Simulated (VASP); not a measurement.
**TiTe: single point with LDA+U**

The system is TiTe.

```
Ti Te
1.0
     3.63109    0.00000    0.00000
     0.00000    3.63109    0.00000
     0.00000    0.00000    3.63109
Ti Te
1 1
Cartesian
  0.0000 0.0000 0.0000
  1.8155 1.8155 1.8155
```

* Program: VASP 6.6.1
* Task: single point
* Functional: LDA
* Potentials or basis: VASP PAW LDA potentials, release 64 (Ti_sv, Te)
* Cutoff: 500 eV
* k mesh: 7 × 7 × 7
* Occupations: fermi-dirac, width 0.05 eV
* Spin: no spin polarisation
* Hubbard terms: Ti d U = 3.0 eV

```
Pressure               : -14.2 GPa
Band gap on the k mesh : zero (bands 9 and 10 overlap by 1.80 eV)
```

Levels at points of the mesh, in eV from the Fermi level:
```csv
k point,band 5,band 6,band 7,band 8,band 9,band 10,band 11,band 12,band 13,band 14
"(0.00, 0.00, 0.00)",-13.02,-1.17,-1.17,-1.13,-1.13,-1.13,1.16,1.16,1.16,1.59
```

Eigenvalues of the final occupation matrices:
```tsv
site	spin	trace	eigenvalues
site 1 d	1	0.90	0.10 0.10 0.10 0.29 0.29
site 1 d	2	0.90	0.10 0.10 0.10 0.29 0.29
```

Run time: 10 s on 1 thread of Intel Xeon 8481C (shared host), peak memory 0.15 GiB.

Caveat: the cell stands under tension; spin-orbit coupling is left out, which moves the levels of the heavy elements; U without spin polarisation on a metal has little footing; the U is typed as a test and isn't derived for this compound.
